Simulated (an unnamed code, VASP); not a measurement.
Bi2Se3: VASP beside the unnamed code

File INCAR:

```
  PREC = Accurate
  ENCUT = 400
  EDIFF = 1E-8
  ISMEAR = -1
  SIGMA = 0.02
  LREAL = False
  LASPH = True
  NELM = 120
  ALGO = Normal
  ISIF = 2
  LWAVE = False
  LCHARG = False
  GGA = PS
  LEFG = True
  NBANDS = 32
  GGA_COMPAT = False
```

Contents of KPOINTS:

```
regular mesh
0
Gamma
  8 8 8
```

File POSCAR:

```
Bi2Se3
1.0
    2.0715000000      1.1959810826      9.5453333333
   -2.0715000000      1.1959810826      9.5453333333
    0.0000000000     -2.3919621653      9.5453333333
Bi Se
2 3
Direct
    0.4001376315      0.4001376315      0.4001376315
    0.5998623685      0.5998623685      0.5998623685
    0.0000000000      0.0000000000      0.0000000000
    0.2119474292      0.2119474292      0.2119474292
    0.7880525708      0.7880525708      0.7880525708
```

Input for the unnamed code:

```yaml
crystal:
  lattice:
    - [2.0715, 1.1959810826, 9.5453333333]
    - [-2.0715, 1.1959810826, 9.5453333333]
    - [0.0, -2.3919621653, 9.5453333333]
  atoms:
    - { symbol: Bi, position: [0.4001376315, 0.4001376315, 0.4001376315] }
    - { symbol: Bi, position: [0.5998623685, 0.5998623685, 0.5998623685] }
    - { symbol: Se, position: [0.0, 0.0, 0.0] }
    - { symbol: Se, position: [0.2119474292, 0.2119474292, 0.2119474292] }
    - { symbol: Se, position: [0.7880525708, 0.7880525708, 0.7880525708] }
kpoints:
  mp_grid: { grid: [8, 8, 8] }
scf:
  occupations: { method: fermi_dirac, width: 0.02 }
hamiltonian:
  xc: pbesol
  pseudopotentials: { kind: all_electron, datasets: crystal }
output:
  forces: true
  stress: true
  populations: false
  efg: { quadrupole_moments_barn: { Bi: -0.516 }, contact_densities: true }
```

Alike in both runs: task electric field gradients; functional PBEsol; k mesh 8 × 8 × 8; occupations fermi-dirac, width 0.02 eV; no spin polarisation.

```csv
,VASP,unnamed code
version,VASP 6.6.1,unnamed code
potentials or method,"VASP PAW PBE potentials, release 64 (Bi_d, Se), cutoff 400 eV","all-electron PAW with datasets made for the crystal, scalar-relativistic"
```

```csv
,VASP,unnamed code,unnamed code less VASP
pressure (GPa),-0.3,-0.3,0.00
"traceless stress, the component that is largest in VASP (GPa)",0.09,0.09,-0.001
rms of the force components (eV/Å),0.007,0.000,-0.0063
size of Vzz on the site where it differs most (V/Å²),65.2,68.5,+3.28
```

VASP's potentials were made for PBE, not for PBEsol. Atom by atom the forces differ by 0.006 eV/Å (rms over components). The unnamed code ran all-electron here, and VASP with PAW potentials.

Spin-orbit coupling is off throughout.

Cost of the runs:

- unnamed code: 31 s of wall time on 1 thread of an Arm Neoverse V1, started by `dft run input.yaml --threads 1 --pin off --max-ram 3072MiB --backend cpu --events-out ev --progress --plain --runs-dir out`.

Each run was timed once on a host shared with other jobs, which can slow it. A time includes anything else that the run computed. The unnamed code was a development build. These times show the scale of the cost.
